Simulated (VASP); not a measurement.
# Co (Fm-3m) in VASP: further runs

Runs on Co. Level: PBE. Tasks: single point.

All numbers are computed with VASP 6.6.1; they aren't measurements. Logs are shortened: lines on timing, memory, paths and dates and some standing lists are left out, and cuts for length are marked.

## 1. The cell of the first run

It takes space group Fm-3m (No. 225, cubic). The conventional cell has a = 3.586 Å, b = 3.586 Å, c = 3.586 Å, α = 90.00°, β = 90.00°, γ = 90.00°. Within 3.3 Å of Co (site symmetry m-3m) lie 12 Co at 2.54 Å.

This isn't the form of Co at room conditions, which is hcp.

## 2. Single point, PBE

Contents of INCAR:

```
PREC = Accurate
ENCUT = 520
EDIFF = 1E-6
ISMEAR = -1
SIGMA = 0.1
LREAL = False
LASPH = True
NELM = 80
ALGO = Normal
ISIF = 2
LWAVE = False
LCHARG = True
GGA = PE
LELF = True
LVHAR = True
NBANDS = 16
```

Contents of KPOINTS:

```
regular mesh
0
Gamma
  13 13 13
```

Contents of POSCAR:

```
Co
1.0
    3.5863000000      1.7931500000      1.7931500000
    1.7931500000      3.5863000000      1.7931500000
    1.7931500000      1.7931500000      3.5863000000
Co
2
Direct
    0.0000000000      0.0000000000      0.0000000000
    0.5000000000      0.5000000000      0.5000000000
```

Potentials or basis: VASP PAW PBE potentials, release 64 (Co).

The run is started by

```
> cat potpaw_PBE.64/Co/POTCAR > POTCAR
> mpirun -np 1 vasp_std > vasp.out
```

OUTCAR:

```text
PREC = Accurate
   ENCUT = 520
   EDIFF = 1E-6
   ISMEAR = -1
   LREAL = False
   LASPH = True
   NELM = 80
   ISIF = 2
   GGA = PE

 ion  position               nearest neighbor table
   1  0.000  0.000  0.000-   2 2.54   2 2.54   2 2.54   2 2.54   2 2.54   2 2.54
   2  0.500  0.500  0.500-   1 2.54   1 2.54   1 2.54   1 2.54   1 2.54   1 2.54

  LATTYP: Found a trigonal (rhomboedric) cell.
 ALAT       =     4.3923025323
 COS(alpha) =     0.8333333333

  Lattice vectors:

 A1 = (   3.5863000000,   1.7931500000,   1.7931500000)
 A2 = (   1.7931500000,   3.5863000000,   1.7931500000)
 A3 = (   1.7931500000,   1.7931500000,   3.5863000000)

Analysis of symmetry for initial positions (statically):
=====================================================================
 Subroutine PRICEL returns following result:

  LATTYP: Found a face centered cubic cell.
 ALAT       =     3.5863000000

  Lattice vectors:

 A1 = (   0.0000000000,  -1.7931500000,   1.7931500000)
 A2 = (  -1.7931500000,  -0.0000000000,   1.7931500000)
 A3 = (  -1.7931500000,  -1.7931500000,   0.0000000000)

   2 primitive cells build up your supercell.

 Routine SETGRP: Setting up the symmetry group for a
 trigonal (rhombohedral) supercell.

 Subroutine GETGRP returns: Found 12 space group operations
 (whereof 12 operations were pure point group operations)
 out of a pool of 12 trial point group operations.

The static configuration has the point symmetry D_3d.

Analysis of symmetry for dynamics (positions and initial velocities):
=====================================================================
 Subroutine PRICEL returns following result:

  LATTYP: Found a face centered cubic cell.
 ALAT       =     3.5863000000

  Lattice vectors:

 A1 = (   0.0000000000,  -1.7931500000,   1.7931500000)
 A2 = (  -1.7931500000,  -0.0000000000,   1.7931500000)
 A3 = (  -1.7931500000,  -1.7931500000,   0.0000000000)

   2 primitive cells build up your supercell.

 Routine SETGRP: Setting up the symmetry group for a
 trigonal (rhombohedral) supercell.

 Subroutine GETGRP returns: Found 12 space group operations
 (whereof 12 operations were pure point group operations)
 out of a pool of 12 trial point group operations.

The dynamic configuration has the point symmetry D_3d.

 Subroutine INISYM returns: Found 12 space group operations
 (whereof 12 operations are pure point group operations),
 and found     2 'primitive' translations

----------------------------------------------------------------------------------------

                                     Primitive cell

  volume of cell :      11.5313

  direct lattice vectors                    reciprocal lattice vectors
     0.000000000 -1.793150000  1.793150000     0.278838915 -0.278838915  0.278838915
    -1.793150000 -0.000000000  1.793150000    -0.278838915  0.278838915  0.278838915
    -1.793150000 -1.793150000  0.000000000    -0.278838915 -0.278838915 -0.278838915

  length of vectors
     2.535897049  2.535897049  2.535897049     0.482963167  0.482963167  0.482963167

  position of ions in fractional coordinates (direct lattice)
     0.000000000  0.000000000  0.000000000

  ion indices of the primitive-cell ions
   primitive index   ion index
                 1           1

----------------------------------------------------------------------------------------

 KPOINTS: regular mesh

Automatic generation of k-mesh.
 Grid dimensions read from file:
 generate k-points for:   13   13   13

 Generating k-lattice:

  Cartesian coordinates                     Fractional coordinates (reciprocal lattice)
     0.032173721 -0.010724574 -0.010724574     0.076923077  0.000000000  0.000000000
    -0.010724574  0.032173721 -0.010724574     0.000000000  0.076923077  0.000000000
    -0.010724574 -0.010724574  0.032173721     0.000000000  0.000000000  0.076923077

  Length of vectors
     0.035569387  0.035569387  0.035569387

  Shift w.r.t. Gamma in fractional coordinates (k-lattice)
     0.000000000  0.000000000  0.000000000

 Subroutine IBZKPT returns following result:
 ===========================================

 Found    231 irreducible k-points:

 Following reciprocal coordinates:
            Coordinates               Weight
  0.000000  0.000000  0.000000      1.000000
  0.076923  0.000000  0.000000      6.000000
  0.153846  0.000000  0.000000      6.000000
  0.230769 -0.000000 -0.000000      6.000000
  0.307692  0.000000  0.000000      6.000000
  0.384615  0.000000  0.000000      6.000000
[... 16 lines left out ...]
  0.384615  0.153846  0.000000     12.000000
  0.461538  0.153846  0.000000     12.000000
 [... further k-points ...]
   k-points           NKPTS =    231   k-points in BZ     NKDIM =    231   number of bands    NBANDS=     16
   number of dos      NEDOS =    301   number of ions     NIONS =      2
   total plane-waves  NPLWV =  46656
   dimension x,y,z NGX =    36 NGY =   36 NGZ =   36
   dimension x,y,z NGXF=    72 NGYF=   72 NGZF=   72
   ions per type =               2
   NGX,Y,Z   is equivalent  to a cutoff of  13.63, 13.63, 13.63 a.u.
   NGXF,Y,Z  is equivalent  to a cutoff of  27.25, 27.25, 27.25 a.u.
 SYSTEM =  unknown system
   PREC   = accura    normal or accurate (medium, high low for compatibility)
   ISTART =      0    job   : 0-new  1-cont  2-samecut
   ICHARG =      2    charge: 1-file 2-atom 10-const
   ISPIN  =      1    spin polarized calculation?
   LNONCOLLINEAR =      F non collinear calculations
   LSORBIT =      F    spin-orbit coupling
   LASPH  =      T    aspherical Exc in radial PAW
   ENCUT  =  520.0 eV  38.22 Ry    6.18 a.u.   8.17  8.17  8.17*2*pi/ulx,y,z
   NELM   =     80;   NELMIN=  2; NELMDL= -5     # of ELM steps
   EDIFF  = 0.1E-05   stopping-criterion for ELM
   LREAL  =      F    real-space projection
   EDIFFG = 0.1E-04   stopping-criterion for IOM
   NSW    =      0    number of steps for IOM
   IBRION =     -1    ionic relax: 0-MD 1-quasi-New 2-CG
   NFREE  =      0    steps in history (QN), initial steepest desc. (CG)
   ISIF   =      2    stress and relaxation
   ISYM   =      2    0-nonsym 1-usesym 2-fastsym
   POTIM  = 0.5000    time-step for ionic-motion
   TEBEG  =    0.0;   TEEND  =   0.0 temperature during run
   PSTRESS=    0.0 pullay stress
   NELECT =      18.0000    total number of electrons
   NUPDOWN=      -1.0000    fix difference up-down
   EMIN   =  10.00;   EMAX   =-10.00  energy-range for DOS
   EFERMI =   0.00;   METHOD = LEGACY
   ISMEAR =    -1;   SIGMA  =   0.10  broadening in eV -4-tet -1-fermi 0-gaus
   EFERMI_NEDOS =   21; number of points for ismear=-14 and -15
   IALGO  =     38    algorithm
   IMIX   =      4    mixing-type and parameters
     AMIX     =   0.40;   BMIX     =  1.00
     AMIX_MAG =   1.60;   BMIX_MAG =  1.00
  volume/ion in A,a.u.               =      11.53        77.82
  Fermi-wavevector in a.u.,A,eV,Ry     =   1.507286  2.848358 30.911234  2.271912
  Thomas-Fermi vector in A             =   2.617892
   LORBIT       =      0    0 simple, 1 ext, 2 COOP (PROOUT), +10 PAW based schemes
   GGA     = PE    functional components
   LHFCALC =     F    Hartree Fock is set to
   AEXX    =    0.0000 exact exchange contribution
   IVDW    =     0    specifies the selected vdW correction
   LEPSILON=     F    determine dielectric tensor
   LRPA    =     F    only Hartree local field effects (RPA)
 non-spin polarized calculation
  energy-cutoff  :      520.00
  volume of cell :       23.06
 maximum number of plane-waves:       636
 NGX is ok and might be reduce to    36
   NGX = 17   NGY = 17   NGZ = 17

 number of electron      18.0000004 magnetization

 Free energy of the ion-electron system (eV)
  ---------------------------------------------------
  ext. energy  EPLUGINS =         0.00000000
  ---------------------------------------------------
  free energy    TOTEN  =       -13.57374161 eV

  energy without entropy =      -13.39472783  energy(sigma->0) =      -13.48423472

 E-fermi :   9.2085     XC(G=0): -13.0662

 val. band max:        9.2082660016   @ k =  -0.3846   0.2308  -0.0000
 cond. band min:       9.2084871806   @ k =  -0.1538   0.4615   0.1538
 fundamental gap:      0.0002211790
 Fermi energy:         9.2084671459

 k-point     1 :       0.0000    0.0000    0.0000
  band No.  band energies     occupation
      1       0.8485      2.00000
      2       4.9989      2.00000
      3       7.5416      2.00000
      4       7.5416      2.00000
      5       7.5927      2.00000
      6       7.5927      2.00000
[... 8 lines left out ...]
     15      31.8468      0.00000
     16      33.4532      0.00000

 k-point     2 :       0.0769    0.0000    0.0000
  band No.  band energies     occupation
      1       1.0546      2.00000
      2       5.1315      2.00000
      3       7.4297      2.00000
      4       7.5197      2.00000
      5       7.6294      2.00000
      6       7.6483      2.00000
[... 8 lines left out ...]
     15      31.4195      0.00000
     16      32.0396      0.00000

 k-point     3 :       0.1538    0.0000    0.0000
  band No.  band energies     occupation
      1       1.6570      2.00000
      2       5.4933      2.00000
      3       7.1116      2.00000
      4       7.3222      2.00000
      5       7.7670      2.00000
      6       7.7956      2.00000
[... 8 lines left out ...]
     15      29.5435      0.00000
     16      30.6795      0.00000

 k-point     4 :       0.2308   -0.0000   -0.0000
  band No.  band energies     occupation
      1       2.6002      2.00000
      2       5.9546      2.00000
      3       6.7140      2.00000
      4       7.0568      2.00000
      5       7.3762      2.00000
      6       7.8907      2.00000
[... 8 lines left out ...]
     15      26.7201      0.00000
     16      29.2187      0.00000

 k-point     5 :       0.3077    0.0000    0.0000
  band No.  band energies     occupation
      1       3.7557      2.00000
      2       6.2186      2.00000
      3       6.4173      2.00000
      4       6.7969      2.00000
      5       7.2977      2.00000
      6       7.7175      2.00000
[... 8 lines left out ...]
     15      23.9053      0.00000
     16      28.0741      0.00000

 k-point     6 :       0.3846    0.0000    0.0000
  band No.  band energies     occupation
      1       4.8519      2.00000
      2       6.0931      2.00000
      3       6.3228      2.00000
      4       6.6024      2.00000
      5       7.4867      2.00000
      6       7.5291      2.00000
[... 8 lines left out ...]
     15      21.3084      0.00000
     16      27.3369      0.00000
[... 267 lines left out ...]
 k-point    21 :       0.2308    0.1538    0.0000
  band No.  band energies     occupation
      1       2.3309      2.00000
      2       5.7127      2.00000
      3       6.7641      2.00000
      4       7.2089      2.00000
      5       7.4112      2.00000
      6       7.8254      2.00000
[... 8 lines left out ...]
     15      26.5097      0.00000
     16      26.8560      0.00000

 k-point    22 :       0.3077    0.1538   -0.0000
  band No.  band energies     occupation
      1       3.2478      2.00000
      2       6.0681      2.00000
      3       6.5658      2.00000
      4       6.9699      2.00000
      5       7.0904      2.00000
      6       7.7635      2.00000
[... 8 lines left out ...]
     15      24.9870      0.00000
     16      25.0319      0.00000

 k-point    23 :       0.3846    0.1538    0.0000
  band No.  band energies     occupation
      1       4.3372      2.00000
      2       6.2179      2.00000
      3       6.7216      2.00000
      4       6.7467      2.00000
      5       6.7607      2.00000
      6       7.5244      2.00000
[... 8 lines left out ...]
     15      23.6758      0.00000
     16      24.1638      0.00000

 k-point    24 :       0.4615    0.1538    0.0000
  band No.  band energies     occupation
      1       5.3198      2.00000
      2       6.2987      2.00000
      3       6.4506      2.00000
      4       6.5301      2.00000
      5       7.0618      2.00000
      6       7.2795      2.00000
[... 8 lines left out ...]
     15      22.3206      0.00000
     16      23.1828      0.00000

 [... further k-points ...]

------------------------ aborting loop because EDIFF is reached ----------------------------------------

  FORCE on cell =-STRESS in cart. coord.  units (eV):
  Direction    XX          YY          ZZ          XY          YZ          ZX
  --------------------------------------------------------------------------------------
  -------------------------------------------------------------------------------------
  Total       -3.0666970     -3.0666970     -3.0666970      0.0040860      0.0040860      0.0040860
  in kB     -213.0451204   -213.0451204   -213.0451204      0.2838577      0.2838577      0.2838577
  external PRESSURE =    -213.0451204 kB  Pullay stress =       0.0000000 kB

 VOLUME and BASIS-vectors are now :
 -----------------------------------------------------------------------------
  energy-cutoff  :      520.00
  volume of cell :       23.06
      direct lattice vectors                 reciprocal lattice vectors
     3.586300000  1.793150000  1.793150000     0.418258372 -0.139419457 -0.139419457
     1.793150000  3.586300000  1.793150000    -0.139419457  0.418258372 -0.139419457
     1.793150000  1.793150000  3.586300000    -0.139419457 -0.139419457  0.418258372

 POSITION                                       TOTAL-FORCE (eV/Angst)
 -----------------------------------------------------------------------------------
      0.00000      0.00000      0.00000        -0.000000      0.000000      0.000000
      3.58630      3.58630      3.58630         0.000000     -0.000000     -0.000000
 -----------------------------------------------------------------------------------
    total drift:                                0.000000      0.000000      0.000000

  FREE ENERGIE OF THE ION-ELECTRON SYSTEM (eV)
  ---------------------------------------------------
  free  energy   TOTEN  =       -13.5737416072 eV

  energy  without entropy=      -13.3947278342  energy(sigma->0) =      -13.48423472
```

It took 72 s on 1 thread of Intel Xeon 6975P-C (Granite Rapids), shared host; peak memory 0.25 GiB.

Results:

```
Free energy            : -13.5737 eV
Pressure               : -21.3 GPa
Band gap on the k mesh : zero (bands 9 and 10 overlap by 1.07 eV)
```

Levels at points of the mesh, in eV from the Fermi level:
| k point | band 5 | band 6 | band 7 | band 8 | band 9 | band 10 | band 11 | band 12 | band 13 | band 14 |
| --- | --- | --- | --- | --- | --- | --- | --- | --- | --- | --- |
| (0.00, 0.00, 0.00) | -1.62 | -1.62 | -1.62 | -0.48 | -0.48 | 0.03 | 0.29 | 0.29 | 6.33 | 21.27 |

Caveat: the cell stands under tension; the run has no spin polarisation. Spin polarisation is off, so any magnetic state and its effect on volume and gap are missing.

## 3. Single point, PBE, collinear spin, ferromagnetic start

Contents of INCAR:

```
ALGO = Normal
EDIFF = 1E-7
ENCUT = 520
GGA = PE
ISIF = 2
ISMEAR = -1
ISPIN = 2
LASPH = True
LCHARG = False
LMAXMIX = 4
LORBIT = 11
LREAL = False
LWAVE = False
MAGMOM = 3 3
NBANDS = 20
NELM = 150
PREC = Accurate
SIGMA = 0.1
```

Contents of KPOINTS:

```
k-points
0
Gamma
  13 13 13
```

POSCAR is that of step 2.

Potentials or basis: VASP PAW PBE potentials, release 64 (Co).

The run is started by

```
> cat potpaw_PBE.64/Co/POTCAR > POTCAR
> mpirun -np 1 vasp_std > vasp.out
```

It took 4.6 min on 1 thread of Intel Xeon 6975P-C (Granite Rapids), shared host; peak memory 0.35 GiB.

The run converged. Its results:

```
Free energy                                           : -14.0341 eV
Pressure                                              : -10.6 GPa
Net moment                                            : 3.34 μB per cell
Site moments                                          : Co +1.70 μB
Valence electrons inside the program's atomic spheres : Co 8.16
```

Stress tensor (GPa, compression positive):
```
-10.62   0.11   0.11
  0.11 -10.62   0.11
  0.11   0.11 -10.62
```

Levels at points of the mesh, in eV from the Fermi level:
Spin up:
```csv
k point,band 7,band 8,band 9,band 10,band 11,band 12,band 13,band 14,band 15,band 16
"(0.00, 0.00, 0.00)",-2.64,-1.72,-1.72,-0.89,-0.89,-0.25,5.60,21.10,22.51,23.79
```
Spin down:
| k point | band 5 | band 6 | band 7 | band 8 | band 9 | band 10 |
| --- | --- | --- | --- | --- | --- | --- |
| (0.00, 0.00, 0.00) | -1.04 | -1.04 | -1.04 | -0.31 | 0.31 | 0.31 |

Caveat: the cell stands under tension.

## 4. Single point, PBE, collinear spin, antiferromagnetic start

Contents of INCAR:

```
PREC = Accurate ; ENCUT = 520
EDIFF = 1E-6 ; ISMEAR = -1
SIGMA = 0.1 ; LREAL = False
LASPH = True ; NELM = 150
ALGO = Normal ; ISIF = 2
LWAVE = False ; LCHARG = False
ISPIN = 2 ; MAGMOM = 3 -3
LORBIT = 11 ; LMAXMIX = 4
GGA = PE ; NBANDS = 20
```

Contents of KPOINTS:

```
Automatic mesh
0
Gamma
  13 13 13
```

POSCAR is that of step 3.

The run is started by

```
> cat potpaw_PBE.64/Co/POTCAR > POTCAR
> mpirun -np 1 vasp_std > vasp.out
```

It took 3.7 min on 1 thread of Intel Xeon 6975P-C (Granite Rapids), shared host; peak memory 0.35 GiB.

The run converged, but its numbers aren't listed here, since they failed a check.

Caveat: the result breaks the symmetry of the cell; the cell stands under tension; the antiferromagnetic order is the one typed at the start, and another may lie lower.

## 5. Single point, PBE, collinear spin, ferromagnetic start

Contents of INCAR:

```
ALGO = Normal ; EDIFF = 1E-7
ENCUT = 520 ; GGA = PE
ISIF = 2 ; ISMEAR = -1
ISPIN = 2 ; LASPH = True
LCHARG = True ; LELF = True
LMAXMIX = 4 ; LORBIT = 11
LREAL = False ; LVHAR = True
LWAVE = False ; MAGMOM = 1.93 1.93
NBANDS = 20 ; NELM = 150
PREC = Accurate ; SIGMA = 0.1
```

Contents of KPOINTS:

```
k-points
0
Gamma
  13 13 13
```

POSCAR is that of step 4.

Potentials or basis: VASP PAW PBE potentials, release 64 (Co).

The run is started by

```
> cat potpaw_PBE.64/Co/POTCAR > POTCAR
> mpirun -np 1 vasp_std > vasp.out
```

OUTCAR:

```text
EDIFF = 1E-7
   ENCUT = 520
   GGA = PE
   ISIF = 2
   ISMEAR = -1
   ISPIN = 2
   LASPH = True
   LORBIT = 11
   LREAL = False
   NELM = 150
   PREC = Accurate

 ion  position               nearest neighbor table
   1  0.000  0.000  0.000-   2 2.54   2 2.54   2 2.54   2 2.54   2 2.54   2 2.54
   2  0.500  0.500  0.500-   1 2.54   1 2.54   1 2.54   1 2.54   1 2.54   1 2.54

  LATTYP: Found a trigonal (rhomboedric) cell.
 ALAT       =     4.3923025323
 COS(alpha) =     0.8333333333

  Lattice vectors:

 A1 = (   3.5863000000,   1.7931500000,   1.7931500000)
 A2 = (   1.7931500000,   3.5863000000,   1.7931500000)
[... 1346 lines left out ...]

 VOLUME and BASIS-vectors are now :
 -----------------------------------------------------------------------------
  energy-cutoff  :      520.00
  volume of cell :       23.06
      direct lattice vectors                 reciprocal lattice vectors
     3.586300000  1.793150000  1.793150000     0.418258372 -0.139419457 -0.139419457
     1.793150000  3.586300000  1.793150000    -0.139419457  0.418258372 -0.139419457
     1.793150000  1.793150000  3.586300000    -0.139419457 -0.139419457  0.418258372

 POSITION                                       TOTAL-FORCE (eV/Angst)
 -----------------------------------------------------------------------------------
      0.00000      0.00000      0.00000        -0.000000      0.000000      0.000000
      3.58630      3.58630      3.58630         0.000000     -0.000000     -0.000000
 -----------------------------------------------------------------------------------
    total drift:                                0.000000      0.000000      0.000000

  FREE ENERGIE OF THE ION-ELECTRON SYSTEM (eV)
  ---------------------------------------------------
  free  energy   TOTEN  =       -14.0340654237 eV

  energy  without entropy=      -13.9552717472  energy(sigma->0) =      -13.99466859

 total charge

# of ion       s       p       d       tot
------------------------------------------
    1        0.465   0.474   7.220   8.159
    2        0.465   0.474   7.220   8.159
--------------------------------------------------
tot          0.931   0.947  14.441  16.319

 magnetization (x)

# of ion       s       p       d       tot
------------------------------------------
    1       -0.012  -0.047   1.756   1.698
    2       -0.012  -0.047   1.756   1.698
--------------------------------------------------
tot         -0.024  -0.093   3.512   3.395
```

It took 3.7 min on 1 thread of Intel Xeon 6975P-C (Granite Rapids), shared host; peak memory 0.35 GiB.

Results:

```
Free energy                                           : -14.0341 eV
Pressure                                              : -10.6 GPa
Net moment                                            : 3.34 μB per cell
Site moments                                          : Co +1.70 μB
Valence electrons inside the program's atomic spheres : Co 8.16
```

Caveat: the cell stands under tension.
